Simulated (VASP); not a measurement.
# Cr (Im-3m) in VASP: single point with PBEsol

Aim: the single point of Cr with PBEsol.

Program: VASP 6.6.1. These are calculated values, not measurements. Logs are shortened: lines on timing, memory, paths and dates and some standing lists are left out, and cuts for length are marked.

## 1. The cell of the first run

It takes space group Im-3m (No. 229, cubic). Conventional cell: a = 2.814 Å, b = 2.814 Å, c = 2.814 Å, α = 90.00°, β = 90.00°, γ = 90.00°. Within 3.2 Å of Cr (site symmetry m-3m) lie 14 Cr at 2.44 to 2.81 Å.

## 2. Single point, PBEsol

Input file INCAR:

```
  PREC = Accurate
  ENCUT = 520
  EDIFF = 1E-7
  ISMEAR = 0
  SIGMA = 0.1
  LREAL = False
  LASPH = True
  NELM = 60
  ALGO = Fast
  ISIF = 2
  LWAVE = False
  LCHARG = False
  GGA = PS
  NBANDS = 19
```

Input file KPOINTS:

```
Automatic mesh
0
Gamma
  38 38 38
```

Input file POSCAR:

```
Cr
1.0
    2.8144563453      0.0000000000      0.0000000000
    0.0000000000      2.8144563453      0.0000000000
    0.0000000000      0.0000000000      2.8144563453
Cr
2
Direct
    0.0000000000      0.0000000000      0.0000000000
    0.5000000000      0.5000000000      0.5000000000
```

Potentials or basis: VASP PAW PBE potentials, release 64 (Cr_pv).

Command:

```
$ cat potpaw_PBE.64/Cr_pv/POTCAR > POTCAR
$ mpirun -np 1 vasp_std > vasp.out
```

OUTCAR:

```text
PREC = Accurate
   ENCUT = 520
   EDIFF = 1E-7
   ISMEAR = 0
   LREAL = False
   LASPH = True
   NELM = 60
   ISIF = 2
   GGA = PS

 ion  position               nearest neighbor table
   1  0.000  0.000  0.000-   2 2.44   2 2.44   2 2.44   2 2.44   2 2.44   2 2.44   2 2.44   2 2.44

   2  0.500  0.500  0.500-   1 2.44   1 2.44   1 2.44   1 2.44   1 2.44   1 2.44   1 2.44   1 2.44

  LATTYP: Found a simple cubic cell.
 ALAT       =     2.8144563453

  Lattice vectors:

 A1 = (   2.8144563453,   0.0000000000,   0.0000000000)
 A2 = (   0.0000000000,   2.8144563453,   0.0000000000)
 A3 = (   0.0000000000,   0.0000000000,   2.8144563453)

Analysis of symmetry for initial positions (statically):
=====================================================================
 Subroutine PRICEL returns following result:

  LATTYP: Found a body centered cubic cell.
 ALAT       =     2.8144563453

  Lattice vectors:

 A1 = (   1.4072281726,   1.4072281726,  -1.4072281726)
 A2 = (  -1.4072281726,   1.4072281726,   1.4072281726)
 A3 = (   1.4072281726,  -1.4072281726,   1.4072281726)

   2 primitive cells build up your supercell.

 Routine SETGRP: Setting up the symmetry group for a
 simple cubic supercell.

 Subroutine GETGRP returns: Found 48 space group operations
 (whereof 48 operations were pure point group operations)
 out of a pool of 48 trial point group operations.

The static configuration has the point symmetry O_h .

Analysis of symmetry for dynamics (positions and initial velocities):
=====================================================================
 Subroutine PRICEL returns following result:

  LATTYP: Found a body centered cubic cell.
 ALAT       =     2.8144563453

  Lattice vectors:

 A1 = (   1.4072281726,   1.4072281726,  -1.4072281726)
 A2 = (  -1.4072281726,   1.4072281726,   1.4072281726)
 A3 = (   1.4072281726,  -1.4072281726,   1.4072281726)

   2 primitive cells build up your supercell.

 Routine SETGRP: Setting up the symmetry group for a
 simple cubic supercell.

 Subroutine GETGRP returns: Found 48 space group operations
 (whereof 48 operations were pure point group operations)
 out of a pool of 48 trial point group operations.

The dynamic configuration has the point symmetry O_h .

 Subroutine INISYM returns: Found 48 space group operations
[... 90 lines left out ...]
   LNONCOLLINEAR =      F non collinear calculations
   LSORBIT =      F    spin-orbit coupling
   LASPH  =      T    aspherical Exc in radial PAW
   ENCUT  =  520.0 eV  38.22 Ry    6.18 a.u.   5.23  5.23  5.23*2*pi/ulx,y,z
   NELM   =     60;   NELMIN=  2; NELMDL= -5     # of ELM steps
   EDIFF  = 0.1E-06   stopping-criterion for ELM
   LREAL  =      F    real-space projection
   EDIFFG = 0.1E-05   stopping-criterion for IOM
   NSW    =      0    number of steps for IOM
   IBRION =     -1    ionic relax: 0-MD 1-quasi-New 2-CG
   NFREE  =      0    steps in history (QN), initial steepest desc. (CG)
   ISIF   =      2    stress and relaxation
   ISYM   =      2    0-nonsym 1-usesym 2-fastsym
   POTIM  = 0.5000    time-step for ionic-motion
   TEBEG  =    0.0;   TEEND  =   0.0 temperature during run
   PSTRESS=    0.0 pullay stress
   NELECT =      24.0000    total number of electrons
   NUPDOWN=      -1.0000    fix difference up-down
   EMIN   =  10.00;   EMAX   =-10.00  energy-range for DOS
   EFERMI =   0.00;   METHOD = LEGACY
   ISMEAR =     0;   SIGMA  =   0.10  broadening in eV -4-tet -1-fermi 0-gaus
   EFERMI_NEDOS =   21; number of points for ismear=-14 and -15
   IALGO  =     68    algorithm
   IMIX   =      4    mixing-type and parameters
     AMIX     =   0.40;   BMIX     =  1.00
     AMIX_MAG =   1.60;   BMIX_MAG =  1.00
  volume/ion in A,a.u.               =      11.15        75.22
  Fermi-wavevector in a.u.,A,eV,Ry     =   1.677841  3.170659 38.302434  2.815149
  Thomas-Fermi vector in A             =   2.762036
   LORBIT       =      0    0 simple, 1 ext, 2 COOP (PROOUT), +10 PAW based schemes
   GGA     = PS    functional components
   LHFCALC =     F    Hartree Fock is set to
   AEXX    =    0.0000 exact exchange contribution
   IVDW    =     0    specifies the selected vdW correction
   LEPSILON=     F    determine dielectric tensor
   LRPA    =     F    only Hartree local field effects (RPA)
 non-spin polarized calculation
 RMM-DIIS sequential band-by-band and
 Gauss-broadening in eV      SIGMA  =   0.10
  energy-cutoff  :      520.00
  volume of cell :       22.29
 maximum number of plane-waves:       624
 NGX is ok and might be reduce to    24
   NGX = 11   NGY = 11   NGZ = 11

 number of electron      24.0000016 magnetization

 Free energy of the ion-electron system (eV)
  ---------------------------------------------------
  ext. energy  EPLUGINS =         0.00000000
  ---------------------------------------------------
  free energy    TOTEN  =       -20.48847148 eV

  energy without entropy =      -20.48179285  energy(sigma->0) =      -20.48513216

 E-fermi :  11.3524     XC(G=0): -14.0444

 val. band max:       11.3516635501   @ k =   0.4474   0.4211   0.0000
 cond. band min:      11.3543607044   @ k =   0.3947   0.1053   0.1053
 fundamental gap:      0.0026971543
 Fermi energy:        11.3523572678

 k-point     1 :       0.0000    0.0000    0.0000
  band No.  band energies     occupation
      1     -31.9008      2.00000
      2     -31.9008      2.00000
      3     -31.9008      2.00000
      4     -31.1929      2.00000
      5     -31.1929      2.00000
      6     -31.1929      2.00000
[... 505 lines left out ...]
      6     -31.2061      2.00000
[... 11 lines left out ...]
     18      21.1505      0.00000
     19      22.6591      0.00000

 [... further k-points ...]

------------------------ aborting loop because EDIFF is reached ----------------------------------------

  FORCE on cell =-STRESS in cart. coord.  units (eV):
  Direction    XX          YY          ZZ          XY          YZ          ZX
  --------------------------------------------------------------------------------------
  -------------------------------------------------------------------------------------
  Total       -0.0814047     -0.0814047     -0.0814047      0.0000000      0.0000000     -0.0000000
  in kB       -5.8502815     -5.8502815     -5.8502815      0.0000000      0.0000000     -0.0000000
  external PRESSURE =      -5.8502815 kB  Pullay stress =       0.0000000 kB

 VOLUME and BASIS-vectors are now :
 -----------------------------------------------------------------------------
  energy-cutoff  :      520.00
  volume of cell :       22.29
      direct lattice vectors                 reciprocal lattice vectors
     2.814456345  0.000000000  0.000000000     0.355308407  0.000000000  0.000000000
     0.000000000  2.814456345  0.000000000     0.000000000  0.355308407  0.000000000
     0.000000000  0.000000000  2.814456345     0.000000000  0.000000000  0.355308407

 POSITION                                       TOTAL-FORCE (eV/Angst)
 -----------------------------------------------------------------------------------
      0.00000      0.00000      0.00000         0.000000      0.000000      0.000000
      1.40723      1.40723      1.40723        -0.000000     -0.000000     -0.000000
 -----------------------------------------------------------------------------------
    total drift:                                0.000000      0.000000     -0.000000

  FREE ENERGIE OF THE ION-ELECTRON SYSTEM (eV)
  ---------------------------------------------------
  free  energy   TOTEN  =       -20.4884714793 eV

  energy  without entropy=      -20.4817928480  energy(sigma->0) =      -20.48513216
```

OSZICAR:

```text
N       E                     dE             d eps       ncg     rms          rms(c)
DAV:   1     0.237505794899E+03    0.23751E+03   -0.13809E+04 58576   0.156E+03
DAV:   2    -0.159469063363E+02   -0.25345E+03   -0.24773E+03 59312   0.440E+02
DAV:   3    -0.240388239096E+02   -0.80919E+01   -0.79882E+01 61760   0.938E+01
DAV:   4    -0.241612620433E+02   -0.12244E+00   -0.12215E+00 78013   0.106E+01
DAV:   5    -0.241634036124E+02   -0.21416E-02   -0.21368E-02 64349   0.131E+00    0.204E+01
RMM:   6    -0.204999774623E+02    0.36634E+01   -0.14878E+01 60026   0.391E+01    0.293E+00
RMM:   7    -0.205086760882E+02   -0.86986E-02   -0.71270E-01 61770   0.622E+00    0.149E+00
RMM:   8    -0.204889786916E+02    0.19697E-01   -0.34027E-02 64711   0.180E+00    0.424E-01
RMM:   9    -0.204882273767E+02    0.75131E-03   -0.76814E-03 70404   0.873E-01    0.722E-02
RMM:  10    -0.204884054733E+02   -0.17810E-03   -0.21366E-03 79319   0.425E-01    0.557E-02
RMM:  11    -0.204885106016E+02   -0.10513E-03   -0.64800E-04 72226   0.271E-01    0.874E-02
RMM:  12    -0.204884671343E+02    0.43467E-04   -0.34761E-04 68685   0.200E-01    0.102E-01
RMM:  13    -0.204884826717E+02   -0.15537E-04   -0.18178E-04 78563   0.118E-01    0.411E-02
RMM:  14    -0.204884723856E+02    0.10286E-04   -0.67750E-05 75134   0.745E-02    0.186E-02
RMM:  15    -0.204884722727E+02    0.11297E-06   -0.32126E-05 85348   0.406E-02    0.918E-03
RMM:  16    -0.204884714644E+02    0.80829E-06   -0.62865E-06 76889   0.244E-02    0.236E-03
RMM:  17    -0.204884714986E+02   -0.34204E-07   -0.40449E-06 77934   0.900E-03    0.999E-04
RMM:  18    -0.204884714793E+02    0.19307E-07   -0.75224E-07 68584   0.404E-03
   1 F= -.20488471E+02 E0= -.20485132E+02  d E =-.667863E-02
```

stdout:

```text
POSCAR found type information on POSCAR Cr
 POSCAR found :  1 types and       2 ions
 scaLAPACK will be used
 -----------------------------------------------------------------------------
|                                                                             |
[... 19 lines left out ...]
WARNING in EDDRMM: call to ZHEGV failed, returncode =   6  3     19
 num prob WARNING in EDDRMM: call to ZHEGV failed, returncode =   6  3     19
WARNING in EDDRMM: call to ZHEGV failed, returncode =   8  4     19
WARNING in EDDRMM: call to ZHEGV failed, returncode =   6  3     19
WARNING in EDDRMM: call to ZHEGV failed, returncode =   8  4     19
 num prob  num prob  num prob  num prob  num prob  num prob  num prob  num prob WARNING in EDDRMM: call to ZHEGV failed, returncode =   8  4     19
WARNING in EDDRMM: call to ZHEGV failed, returncode =   6  3     19
```

Wall time 14 min (1 thread of Intel Xeon Platinum 8259CL at 2.50GHz (Skylake/Cascade Lake), shared host); peak memory 0.59 GiB.

Results:

* Free energy: -20.4885 eV
* Pressure: -0.6 GPa
* Band gap on the k mesh: zero (bands 12 and 13 overlap by 1.61 eV)

Caveat: the PAW data sets were made with another functional, which shifts forces and pressure a little; the run has no spin polarisation.
